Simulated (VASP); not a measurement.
## Co: single point with PBE

Crystal: Co.

```
Co
1.0
     3.96301    0.00000    0.00000
    -1.98150    3.43206    0.00000
     0.00000    0.00000    2.43916
Co
3
Cartesian
  1.9815 3.4321 0.0000
  0.0000 2.2880 1.2196
  1.9815 1.1440 1.2196
```

This isn't the form of Co at room conditions, which is hcp.

```
Program             : VASP 6.6.1
Task                : single point
Functional          : PBE
Potentials or basis : VASP PAW PBE potentials, release 64 (Co)
Cutoff              : 520 eV
k mesh              : 10 × 10 × 14
Occupations         : fermi-dirac, width 0.05 eV
Spin                : collinear spin, ferromagnetic start
Starting moments    : [1.697, 1.744, 1.744] μB
```

| Property | Result |
| --- | --- |
| Pressure | -0.8 GPa |
| Net moment | 4.92 μB per cell |
| Site moments | Co +1.62, +1.68 (each value once) μB |
| Valence electrons inside the program's atomic spheres | Co 8.19, 8.29 (each value once) |

Stress tensor (GPa, compression positive):
```
-0.89  0.00  0.00
 0.00 -0.89  0.00
 0.00  0.00 -0.66
```

Levels at points of the mesh, in eV from the Fermi level:
Spin up:
```tsv
k point	band 14	band 15	band 16	band 17	band 18	band 19
(0.00, 0.00, 0.00)	-1.92	-0.77	-0.77	6.31	6.31	6.31
(0.50, 0.00, 0.00)	-1.11	-1.00	-0.74	-0.62	0.22	6.63
(0.00, 0.00, 0.50)	-0.82	-0.25	0.78	1.62	9.80	10.32
(0.50, 0.00, 0.50)	-0.77	-0.44	1.59	1.81	5.06	5.71
```
Spin down:
```csv
k point,band 9,band 10,band 11,band 12,band 13,band 14
"(0.00, 0.00, 0.00)",-0.71,-0.71,-0.12,-0.12,-0.11,-0.11
"(0.50, 0.00, 0.00)",-0.78,-0.02,-0.01,0.17,0.57,0.89
"(0.00, 0.00, 0.50)",-0.71,-0.71,0.80,0.80,1.01,1.01
"(0.50, 0.00, 0.50)",-0.72,-0.71,-0.01,0.57,0.93,1.16
```

Wall time 2.4 min on 1 thread of Intel Xeon 8481C, with other jobs on the host, peak memory 0.24 GiB.
